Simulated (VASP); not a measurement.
# Na7Ta8O24 (a cell with a defect) in VASP: a series of runs, part 2 of 3

VASP 6.6.1.

### 3 Single point, PBE

INCAR

```
PREC = Accurate
ENCUT = 520
EDIFF = 1E-6
ISMEAR = -1
SIGMA = 0.05
LREAL = Auto
LASPH = T
NELM = 120
ALGO = Normal
ISIF = 2
LWAVE = F
LCHARG = F
GGA = PE
NBANDS = 166
GGA_COMPAT = F
```

KPOINTS

```
regular mesh
0
Gamma
  1 1 1
```

POSCAR

```
Na7Ta8O24
1.0
    0.0000000000      8.0102090000      5.6441830000
    5.7149840000      0.0000000000      5.6441830000
    5.7149840000      8.0102090000      0.0000000000
Na Ta O
7 8 24
Direct
    0.9170986018      0.1038463250      0.3748776749
    0.6264066210      0.3656058634      0.1274313875
    0.0711368918      0.3758365674      0.6628015110
    0.3294400826      0.1379083362      0.8901785316
    0.3787096463      0.6191141308      0.8898839696
    0.1081211394      0.8828105863      0.6277273260
    0.8993994593      0.5919058368      0.3778081641
   -0.0146185491     -0.0054729327      0.0226208372
    0.2381428635      0.7108695977      0.2748899425
   -0.0347165427      0.5283752352      0.0200602460
    0.2821346116      0.2319521925      0.2239196000
    0.4833248327      0.5257140308      0.5149013060
    0.7655780233      0.2395275872      0.7338959605
    0.4938981242      0.0079814215      0.4995965524
    0.7481119342      0.7523000829      0.7477916059
    0.1465568921      0.8826088879      0.0956090738
    0.3187223923      0.6031825141      0.4242919286
    0.3941165797      0.1405755095      0.3407206761
    0.1033106241      0.3675989832      0.1269080880
    0.9372353334      0.2826577849     -0.0164978096
    0.2557019786      0.5149852936      0.2035993954
    0.7559136277      0.9669929471      0.2667812857
    1.0257991074      0.2563528002      0.4796422612
    0.4379476831      0.2774968728      0.4997931424
    0.2605916805      0.0013948639      0.2086844645
    0.7161869213      0.4791499414      0.2557602526
    0.5132878306      0.2508440198     -0.0222519538
    0.6506749897      0.4128093091      0.5931252657
    0.8781827616      0.1013035520      0.8536072579
    0.9095274176      0.6590964205      0.8179680822
    0.5769750858      0.8848839644      0.6440791963
    0.4618484918      0.7837347928      0.4724716988
    0.6922088817      1.0572737272      0.7155571329
    0.2421872389      0.4934019509      0.7742656401
    0.5400257278      0.7308756586      0.9966882331
   -0.0323723570      0.7358222628      1.0514968268
    0.7481563891      0.5169514219      0.7244518786
    0.2163094361     -0.0299582849      0.7410188933
   -0.0120648427      0.7939494840      0.4781450661
```

Potentials or basis: VASP PAW PBE potentials, release 64 (Na_pv, Ta_pv, O).

Run with:

```
> cat potpaw_PBE.64/Na_pv/POTCAR potpaw_PBE.64/Ta_pv/POTCAR potpaw_PBE.64/O/POTCAR > POTCAR
> mpirun -np 1 vasp_gam > vasp.out
```

OUTCAR:

```text
PREC = Accurate
   ENCUT = 520
   EDIFF = 1E-6
   ISMEAR = -1
   LREAL = Auto
   LASPH = T
   NELM = 120
   ISIF = 2
   GGA = PE

 ion  position               nearest neighbor table
   1  0.917  0.104  0.375-  39 2.27
   2  0.626  0.366  0.127-  20 2.26
   3  0.071  0.376  0.663-  20 2.36  13 3.14
   4  0.329  0.138  0.890-
   5  0.379  0.619  0.890-  21 2.33
   6  0.108  0.883  0.628-
   7  0.899  0.592  0.378-
   8  0.985  0.995  0.023-  16 1.91  22 1.91  36 2.04  20 2.09  38 2.14  29 2.24
   9  0.238  0.711  0.275-  17 1.86  21 1.88  39 1.93  25 2.21  16 2.22  35 2.35
  10  0.965  0.528  0.020-  36 1.83  19 1.99  26 2.00  34 2.12  30 2.15  20 2.29
  11  0.282  0.232  0.224-  18 1.84  27 1.92  25 2.02  23 2.07  21 2.12  19 2.23
  12  0.483  0.526  0.515-  32 1.89  28 2.00  34 2.02  26 2.05  17 2.10  24 2.29
  13  0.766  0.240  0.734-  29 1.87  33 1.98  27 2.00  23 2.07  28 2.08  37 2.13   3 3.14
  14  0.494  0.008  0.500-  31 1.84  24 2.01  22 2.01  18 2.09  32 2.09  38 2.15
  15  0.748  0.752  0.748-  35 1.86  30 1.90  37 2.00  39 2.07  33 2.21  31 2.22
  16  0.147  0.883  0.096-   8 1.91   9 2.22
  17  0.319  0.603  0.424-   9 1.86  12 2.10
  18  0.394  0.141  0.341-  11 1.84  14 2.09
[... 266 lines left out ...]
      1     -33.4551      2.00000
      2     -33.4432      2.00000
      3     -33.3989      2.00000
      4     -33.3912      2.00000
      5     -33.3060      2.00000
      6     -33.2617      2.00000
[... 144 lines left out ...]
    151       5.5968      0.00000
    152       5.6963      0.00000
 [bands above 152 left out]

------------------------ aborting loop because EDIFF is reached ----------------------------------------

  FORCE on cell =-STRESS in cart. coord.  units (eV):
  Direction    XX          YY          ZZ          XY          YZ          ZX
  --------------------------------------------------------------------------------------
  -------------------------------------------------------------------------------------
  Total      -25.8513536     -8.9689181    -23.0833255      4.0231823      0.3512469     -1.7715001
  in kB      -80.1500730    -27.8074197    -71.5680212     12.4735580      1.0890131     -5.4923955
  external PRESSURE =     -59.8418380 kB  Pullay stress =       0.0000000 kB

 VOLUME and BASIS-vectors are now :
 -----------------------------------------------------------------------------
  energy-cutoff  :      520.00
  volume of cell :      516.76
      direct lattice vectors                 reciprocal lattice vectors
     0.000000000  8.010209000  5.644183000    -0.087489309  0.062420344  0.088586780
     5.714984000  0.000000000  5.644183000     0.087489309 -0.062420344  0.088586780
     5.714984000  8.010209000  0.000000000     0.087489309  0.062420344 -0.088586780

 POSITION                                       TOTAL-FORCE (eV/Angst)
 -----------------------------------------------------------------------------------
      2.73590     10.34900      5.76240         0.222540     -0.466601      0.318366
      2.81770      6.03840      5.59910         0.255041     -0.024955     -0.059193
      5.93580      5.87900      2.52280        -0.276075      0.596637      0.174956
      5.87550      9.76940      2.63780        -0.076426      0.351206      0.296735
      8.62390     10.16170      5.63190        -0.168618     -0.291122      0.187814
      8.63270      5.89430      5.59300        -0.123297      0.290899      0.299318
[... 31 lines left out ...]
      9.77868      7.66840      6.69598         0.210531      0.764206      0.381355
      7.27000     11.74361     10.05728        -0.800576     -0.435995      0.282968
 -----------------------------------------------------------------------------------
    total drift:                                0.003604     -0.011215      0.000154

  FREE ENERGIE OF THE ION-ELECTRON SYSTEM (eV)
  ---------------------------------------------------
  free  energy   TOTEN  =      -318.6143275493 eV

  energy  without entropy=     -318.4784484387  energy(sigma->0) =     -318.54638799
```

Run time: 4.4 min. Hardware: 1 thread of Intel Xeon 8481C, shared host; peak memory 0.72 GiB.

What came out:

- Free energy: -318.6143 eV
- Pressure: -6.0 GPa
- Largest force: 3.618 eV/Å
- Band gap on the k mesh: zero (an odd number of electrons rules out a gap without spin polarisation)

Forces on the atoms (eV/Å):
```
Na   0.223 -0.467  0.318
Na   0.255 -0.025 -0.059
Na  -0.276  0.597  0.175
Na  -0.076  0.351  0.297
Na  -0.169 -0.291  0.188
Na  -0.123  0.291  0.299
Na  -0.039 -0.253 -0.203
Ta   0.120 -0.576  3.182
Ta   1.394  0.178  3.334
Ta  -2.004  1.723 -1.220
Ta  -1.320 -0.659 -2.868
Ta  -0.333  1.273 -0.494
Ta  -0.899 -0.829 -1.126
Ta   2.414 -0.859 -0.260
Ta   0.941 -0.318 -1.524
O    0.196 -1.257  0.039
O   -0.098 -1.412  0.554
O   -0.291 -0.307  0.101
O    0.172 -0.992 -0.247
O   -1.529  1.396 -0.949
O   -0.001 -0.055 -0.323
O    0.634 -0.381 -0.519
O    0.682 -0.302 -0.407
O   -1.273  1.877 -0.878
O    0.943  0.661  0.524
O   -0.333 -0.073  0.481
O    1.202 -0.556  1.024
O    0.457 -2.853 -0.221
O    0.223  0.447 -0.353
O    0.334  1.166  0.175
O   -0.244  1.216 -0.169
O   -0.478  0.515 -0.512
O   -0.916  1.610  0.601
O   -0.990 -0.089  0.368
O    1.056 -0.594 -1.046
O    0.435 -1.099  0.432
O    0.301  0.618  0.622
O    0.211  0.764  0.381
O   -0.801 -0.436  0.283
```

Stress tensor (GPa, compression positive):
```
-8.02  1.25 -0.55
 1.25 -2.78  0.11
-0.55  0.11 -7.16
```

Levels at points of the mesh, in eV from the Fermi level:
| k point | band 137 | band 138 | band 139 | band 140 | band 141 | band 142 | band 143 | band 144 | band 145 | band 146 |
| --- | --- | --- | --- | --- | --- | --- | --- | --- | --- | --- |
| (0.00, 0.00, 0.00) | -0.36 | -0.15 | -0.14 | -0.11 | -0.05 | 2.69 | 2.73 | 3.12 | 3.38 | 3.59 |

Caveat: the k points lie up to 0.88 Å⁻¹ apart, too coarse for converged energies and pressures of a metal; spin-orbit coupling is left out, which moves the levels of the heavy elements; an odd number of electrons without spin polarisation forces a metal; a magnetic or distorted state may lie lower.

### 4 Single point, PBE

INCAR

```
ALGO = Normal
EDIFF = 1E-6
ENCUT = 520
GGA = PE
GGA_COMPAT = False
ISIF = 2
ISMEAR = -1
LASPH = True
LCHARG = False
LREAL = Auto
LWAVE = False
NBANDS = 166
NELM = 120
PREC = Accurate
SIGMA = 0.05
```

KPOINTS

```
k-points
0
Gamma
  1 1 1
```

POSCAR

```
Na7Ta8O24
1.0
    0.0000000000      8.0102090000      5.6441830000
    5.7149840000      0.0000000000      5.6441830000
    5.7149840000      8.0102090000      0.0000000000
Na Ta O
7 8 24
Direct
    0.8885847311      0.0640420707      0.3715322022
    0.6591044001      0.3761029984      0.0679927331
    0.1258920916      0.3864938463      0.5921790599
    0.2858977801      0.1755861937      0.8622994766
    0.3198937366      0.6568109521      0.8204635250
    0.0923197894      0.8456547590      0.6092224550
    0.8280423813      0.6002422792      0.4151586388
   -0.0367409937     -0.0061704427     -0.0137071282
    0.2156029893      0.7737696090      0.2392166041
   -0.0407009130      0.5065610738     -0.0122814748
    0.2494527389      0.2653781942      0.2249293903
    0.4933303569      0.5153187248      0.4608519871
    0.7150436313      0.2561686770      0.7269661839
    0.4906169506      0.0092250992      0.4750632208
    0.6934213014      0.7537677781      0.7658165287
    0.0779199274      0.9166084215      0.1179176594
    0.3767683080      0.6876018586      0.3091813345
    0.3393773367      0.1615454718      0.3746240083
    0.1294559415      0.4197289450      0.0403773300
    0.9565388049      0.2847391622     -0.0416063730
    0.1993371539      0.5209442403      0.2200027160
    0.7079235254      0.9897180997      0.1924899345
    0.9525376341      0.2803777409      0.4669384370
    0.5594053300      0.2610854301      0.4056880902
    0.1880503230      0.0413008514      0.2366701805
    0.7695094019      0.5282514964      0.2293534243
    0.4554791073      0.2350016939     -0.0346161810
    0.5534401258      0.4073543771      0.6328585088
    0.8458021364      0.1153112789      0.8331428200
    0.8255357417      0.6299804951      0.8780902186
    0.6636355289      0.9014271205      0.5501779933
    0.5164136448      0.7579780608      0.4684295722
    0.7584486530      0.9898468930      0.6749346707
    0.2416779029      0.5053212642      0.6644282924
    0.4360646034      0.7730917971      0.9621011623
    0.0284625249      0.7796083686      0.8967567796
    0.7187454043      0.4938304459      0.7307049159
    0.2350843004      0.0374086362      0.7053405999
   -0.0129170783      0.7079158053      0.4557269975
```

Run with:

```
> cat potpaw_PBE.64/Na_pv/POTCAR potpaw_PBE.64/Ta_pv/POTCAR potpaw_PBE.64/O/POTCAR > POTCAR
> mpirun -np 1 vasp_gam > vasp.out
```

Wall time 5.2 min (1 thread of Intel Xeon (Emerald Rapids), shared host); peak memory 0.73 GiB.

It converged, with:

```
Free energy            : -318.0984 eV
Pressure               : -4.8 GPa
Largest force          : 3.402 eV/Å
Band gap on the k mesh : zero (an odd number of electrons rules out a gap without spin polarisation)
```

Forces on the atoms (eV/Å):
```
Na   0.749 -0.869  0.388
Na   0.103 -0.253 -0.894
Na  -0.079 -0.242 -0.459
Na  -0.018  0.469  0.148
Na  -0.149  0.614 -0.138
Na   0.313 -0.068  0.235
Na  -0.198 -0.397  0.538
Ta   0.178  0.470 -0.566
Ta  -0.089 -0.116  0.916
Ta   0.370  2.154  1.460
Ta   0.116 -0.445 -1.220
Ta   0.031  0.007 -1.190
Ta  -0.319  1.820 -0.023
Ta   0.333  0.987 -0.113
Ta  -0.653 -0.950  0.804
O   -0.673 -2.755 -0.269
O   -0.495  0.852 -0.593
O   -0.705 -2.199  0.575
O   -0.722  0.903 -0.112
O   -1.369  0.613 -0.684
O   -0.940  0.298  0.664
O    0.074  0.143  1.661
O   -0.910 -0.366  0.136
O    0.388 -0.288  0.396
O   -0.552  0.408 -0.969
O    0.797 -0.536 -0.745
O    0.601  0.935  0.010
O   -0.881  0.148  0.264
O    0.729 -0.036  0.575
O    0.323 -3.380  0.208
O    0.249 -1.476 -2.243
O    0.305 -0.260 -0.592
O    1.105  1.024  0.279
O    0.542 -0.302 -0.139
O   -0.944  0.404  0.535
O    0.461  0.439 -0.378
O    1.055  0.113  0.663
O   -0.394  0.690  0.667
O    1.267  1.448  0.206
```

Stress tensor (GPa, compression positive):
```
-6.95 -0.70 -2.68
-0.70 -1.95 -0.84
-2.68 -0.84 -5.56
```

Levels at points of the mesh, in eV from the Fermi level:
```tsv
k point	band 137	band 138	band 139	band 140	band 141	band 142	band 143	band 144	band 145	band 146
(0.00, 0.00, 0.00)	-0.38	-0.30	-0.14	-0.06	-0.06	2.78	3.02	3.29	3.55	3.70
```

Caveat: the k points lie up to 0.88 Å⁻¹ apart, too coarse for converged energies and pressures of a metal; the atoms stand as in a frame of molecular dynamics; spin-orbit coupling is left out, which moves the levels of the heavy elements; an odd number of electrons without spin polarisation forces a metal; a magnetic or distorted state may lie lower.

[end of part 2 of 3]
